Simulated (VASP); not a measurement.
# CO2 in VASP: relaxation of the atoms with PBE

Aim: the relaxation of the atoms of CO2 with PBE.

All numbers are computed with VASP 6.6.1; they aren't measurements. Logs are shortened: lines on timing, memory, paths and dates and some standing lists are left out, and cuts for length are marked.

### Step 1. The cell of the first run

The cell holds a molecule in a box, 3 atoms: a = 11.000 Å, b = 11.500 Å, c = 12.000 Å, α = 90.00°, β = 90.00°, γ = 90.00°.

### Step 2. Relaxation of the atoms, PBE

Contents of INCAR:

```
SYSTEM = CO2
ALGO = Normal
EDIFF = 1E-7
EDIFFG = -0.01
ENCUT = 520
GGA = PE
GGA_COMPAT = .FALSE.
IBRION = 2
ISIF = 2
ISMEAR = 0
LASPH = .TRUE.
LCHARG = .FALSE.
LREAL = .FALSE.
LWAVE = .FALSE.
NELM = 120
NELMDL = -8
NELMIN = 4
NSW = 80
PREC = Accurate
SIGMA = 0.01
```

Contents of KPOINTS:

```
k-points
0
G
  1 1 1
  0 0 0
```

Contents of POSCAR:

```
CO2
1.0
   11.0000000000      0.0000000000      0.0000000000
    0.0000000000     11.5000000000      0.0000000000
    0.0000000000      0.0000000000     12.0000000000
C O
1 2
Direct
    0.5000000000      0.4956520000      0.5000000000
    0.6063640000      0.4956520000      0.5000000000
    0.3936360000      0.4956520000      0.5000000000
```

Potentials or basis: VASP PAW PBE potentials, release 64 (C, O).

Run with:

```
$ cat potpaw_PBE.64/C/POTCAR potpaw_PBE.64/O/POTCAR > POTCAR
$ mpirun -np 1 vasp_gam > vasp.out
```

OUTCAR:

```text
SYSTEM = CO2
   EDIFF = 1E-7
   EDIFFG = -0.01
   ENCUT = 520
   GGA = PE
   IBRION = 2
   ISIF = 2
   ISMEAR = 0
   LASPH = .TRUE.
   LREAL = .FALSE.
   NELM = 120
   NELMDL = -8
   NELMIN = 4
   NSW = 80
   PREC = Accurate

 ion  position               nearest neighbor table
   1  0.500  0.496  0.500-   2 1.17   3 1.17
   2  0.606  0.496  0.500-   1 1.17
   3  0.394  0.496  0.500-   1 1.17

  LATTYP: Found a simple orthorhombic cell.
 ALAT       =    11.0000000000
 B/A-ratio  =     1.0454545455
 C/A-ratio  =     1.0909090909

  Lattice vectors:

 A1 = (  11.0000000000,   0.0000000000,   0.0000000000)
 A2 = (   0.0000000000,  11.5000000000,   0.0000000000)
 A3 = (   0.0000000000,   0.0000000000,  12.0000000000)

Analysis of symmetry for initial positions (statically):
=====================================================================
 Subroutine PRICEL returns:
 Original cell was already a primitive cell.

 Routine SETGRP: Setting up the symmetry group for a
 simple orthorhombic supercell.

 Subroutine GETGRP returns: Found  8 space group operations
 (whereof  4 operations were pure point group operations)
 out of a pool of  8 trial point group operations.

The static configuration has the point symmetry C_2v.
 The point group associated with its full space group is D_2h.

Analysis of symmetry for dynamics (positions and initial velocities):
=====================================================================
 Subroutine PRICEL returns:
 Original cell was already a primitive cell.

 Routine SETGRP: Setting up the symmetry group for a
 simple orthorhombic supercell.

 Subroutine GETGRP returns: Found  8 space group operations
 (whereof  4 operations were pure point group operations)
 out of a pool of  8 trial point group operations.

The dynamic configuration has the point symmetry C_2v.
 The point group associated with its full space group is D_2h.

 Subroutine INISYM returns: Found  8 space group operations
 (whereof  4 operations are pure point group operations),
 and found     1 'primitive' translations

----------------------------------------------------------------------------------------

                                     Primitive cell

  volume of cell :    1518.0000

  direct lattice vectors                    reciprocal lattice vectors
    11.000000000  0.000000000  0.000000000     0.090909091  0.000000000  0.000000000
[... 56 lines left out ...]
   ISTART =      0    job   : 0-new  1-cont  2-samecut
   ICHARG =      2    charge: 1-file 2-atom 10-const
   ISPIN  =      1    spin polarized calculation?
   LNONCOLLINEAR =      F non collinear calculations
   LSORBIT =      F    spin-orbit coupling
   LASPH  =      T    aspherical Exc in radial PAW
   ENCUT  =  520.0 eV  38.22 Ry    6.18 a.u.  20.45 21.38 22.31*2*pi/ulx,y,z
   NELM   =    120;   NELMIN=  4; NELMDL= -8     # of ELM steps
   EDIFF  = 0.1E-06   stopping-criterion for ELM
   LREAL  =      F    real-space projection
   EDIFFG = -.1E-01   stopping-criterion for IOM
   NSW    =     80    number of steps for IOM
   IBRION =      2    ionic relax: 0-MD 1-quasi-New 2-CG
   NFREE  =      1    steps in history (QN), initial steepest desc. (CG)
   ISIF   =      2    stress and relaxation
   ISYM   =      2    0-nonsym 1-usesym 2-fastsym
   POTIM  = 0.5000    time-step for ionic-motion
   TEBEG  =    0.0;   TEEND  =   0.0 temperature during run
   PSTRESS=    0.0 pullay stress
   NELECT =      16.0000    total number of electrons
   NUPDOWN=      -1.0000    fix difference up-down
   EMIN   =  10.00;   EMAX   =-10.00  energy-range for DOS
   EFERMI =   0.00;   METHOD = LEGACY
   ISMEAR =     0;   SIGMA  =   0.01  broadening in eV -4-tet -1-fermi 0-gaus
   EFERMI_NEDOS =   21; number of points for ismear=-14 and -15
   IALGO  =     38    algorithm
   IMIX   =      4    mixing-type and parameters
     AMIX     =   0.40;   BMIX     =  1.00
     AMIX_MAG =   1.60;   BMIX_MAG =  1.00
  volume/ion in A,a.u.               =     506.00      3414.66
  Fermi-wavevector in a.u.,A,eV,Ry     =   0.358942  0.678302  1.752966  0.128839
  Thomas-Fermi vector in A             =   1.277515
   LORBIT       =      0    0 simple, 1 ext, 2 COOP (PROOUT), +10 PAW based schemes
   GGA     = PE    functional components
   LHFCALC =     F    Hartree Fock is set to
   AEXX    =    0.0000 exact exchange contribution
   IVDW    =     0    specifies the selected vdW correction
   LEPSILON=     F    determine dielectric tensor
   LRPA    =     F    only Hartree local field effects (RPA)
 conjugate gradient relaxation of ions
 non-spin polarized calculation
 Gauss-broadening in eV      SIGMA  =   0.01
  energy-cutoff  :      520.00
  volume of cell :     1518.00
 maximum number of plane-waves:     20458
 NGX is ok and might be reduce to    84

--------------------------------------- Ionic step        1  -------------------------------------------

 number of electron      15.9999994 magnetization

 Free energy of the ion-electron system (eV)
  ---------------------------------------------------
  ext. energy  EPLUGINS =         0.00000000
  ---------------------------------------------------
  free energy    TOTEN  =       -22.96215172 eV

  energy without entropy =      -22.96215172  energy(sigma->0) =      -22.96215172

------------------------ aborting loop because EDIFF is reached ----------------------------------------

  FORCE on cell =-STRESS in cart. coord.  units (eV):
  Direction    XX          YY          ZZ          XY          YZ          ZX
  --------------------------------------------------------------------------------------
  -------------------------------------------------------------------------------------
  Total        1.5474369     -0.0669387     -0.0677345      0.0000000      0.0000000      0.0000000
  in kB        1.6332466     -0.0706507     -0.0714906      0.0000000      0.0000000      0.0000000
  external PRESSURE =       0.4970351 kB  Pullay stress =       0.0000000 kB
[... 61 lines left out ...]
--------------------------------------- Ionic step        3  -------------------------------------------

 number of electron      15.9999994 magnetization

 Free energy of the ion-electron system (eV)
  ---------------------------------------------------
  ext. energy  EPLUGINS =         0.00000000
  ---------------------------------------------------
  free energy    TOTEN  =       -22.96677719 eV

  energy without entropy =      -22.96677719  energy(sigma->0) =      -22.96677719

 E-fermi :  -8.8609     XC(G=0):  -0.4862

 val. band max:       -8.9304493914   @ k =   0.0000   0.0000   0.0000
 cond. band min:      -0.9180139693   @ k =   0.0000   0.0000   0.0000
 fundamental gap:      8.0124354221
 Fermi energy:        -8.8609460891

 k-point     1 :       0.0000    0.0000    0.0000
  band No.  band energies     occupation
      1     -29.0099      2.00000
      2     -27.9999      2.00000
      3     -13.6492      2.00000
      4     -12.4938      2.00000
      5     -12.4938      2.00000
      6     -12.4598      2.00000
      7      -8.9305      2.00000
      8      -8.9304      2.00000
      9      -0.9180      0.00000
     10      -0.4762      0.00000
     11      -0.4762      0.00000
     12       0.3975      0.00000
[... 28 lines left out ...]
  FREE ENERGIE OF THE ION-ELECTRON SYSTEM (eV)
  ---------------------------------------------------
  free  energy   TOTEN  =       -22.9667771893 eV

  energy  without entropy=      -22.9667771893  energy(sigma->0) =      -22.96677719

 reached required accuracy - stopping structural energy minimisation
```

Run time: 5.6 min. Hardware: 1 thread of Intel Xeon 8481C, shared host; peak memory 1.3 GiB.

What came out:

- Free energy: -22.9668 eV
- Energy gained by relaxing: 1.5 meV/atom
- Ionic steps: 3
- Gap between the frontier levels: 8.01 eV

The path:
| step | energy change (eV) | largest force (eV/Å) | pressure (GPa) |
| --- | --- | --- | --- |
| 1 | 0.0000 | 0.6977 | 0.05 |
| 2 | 0.0650 | 2.4992 | -0.22 |
| 3 | -0.0046 | 0.0009 | -0.01 |

Final structure:
```
CELL_PARAMETERS angstrom
11.00000 0.00000 0.00000
0.00000 11.50000 0.00000
0.00000 0.00000 12.00000
ATOMIC_POSITIONS crystal
C 0.50000 0.49565 0.50000
O 0.60697 0.49565 0.50000
O 0.39303 0.49565 0.50000
```
